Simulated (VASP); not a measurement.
Wanted: the native input for a VASP 6.6.1 run.

```yaml
Task: single point
Functional: LDA
Potentials_or_basis: VASP PAW LDA potentials, release 64 (Nb_sv, N)
Cutoff: 600 eV
k_mesh: 7 × 7 × 7
Occupations: gaussian, width 0.05 eV
Spin: collinear spin
Starting_moments: "[2.0, 0.0] μB"
Hubbard_terms: Nb d U = 3.0 eV
Dipole_correction: no
Further_INCAR_settings: ALGO = Normal; EDIFF = 1e-06; NBANDS = 20
```

The structure of NbN lies in POSCAR:

```
NbN
1.0
    0.0000000000      2.1945007300      2.1945007300
    2.1945007300      0.0000000000      2.1945007300
    2.1945007300      2.1945007300      0.0000000000
Nb N
1 1
Direct
    0.5000000000      0.5000000000      0.5000000000
    0.0000000000      0.0000000000      0.0000000000
```

One way to write it, as run:

INCAR

```
SYSTEM = NbN
ALGO = Normal
EDIFF = 1E-6
ENCUT = 600
GGA_COMPAT = .FALSE.
ISIF = 2
ISMEAR = 0
ISPIN = 2
LASPH = .TRUE.
LCHARG = .FALSE.
LDAU = .TRUE.
LDAUJ = 0 0
LDAUL = 2 -1
LDAUPRINT = 1
LDAUTYPE = 2
LDAUU = 3 0
LMAXMIX = 4
LORBIT = 11
LREAL = .FALSE.
LWAVE = .FALSE.
MAGMOM = 2 0
NBANDS = 20
NELM = 200
PREC = Accurate
SIGMA = 0.05
```

KPOINTS

```
k-points
0
G
  7 7 7
  0 0 0
```

Potentials or basis: VASP PAW LDA potentials, release 64 (Nb_sv, N).

Command:

```bash
$ cat potpaw_LDA.64/Nb_sv/POTCAR potpaw_LDA.64/N/POTCAR > POTCAR
$ mpirun -np 1 vasp_std > vasp.out
```

It gave:

```
Pressure                                              : -0.4 GPa
Net moment                                            : -0.11 μB per cell
Site moments                                          : Nb -0.09; N +0.00 μB
Valence electrons inside the program's atomic spheres : Nb 10.45; N 3.73
```

Caveat: a moment this small can come from the mesh or the smearing.

Wall time 52 s on 1 thread of Intel Xeon 8259CL, with other jobs on the host, peak memory 0.16 GiB.
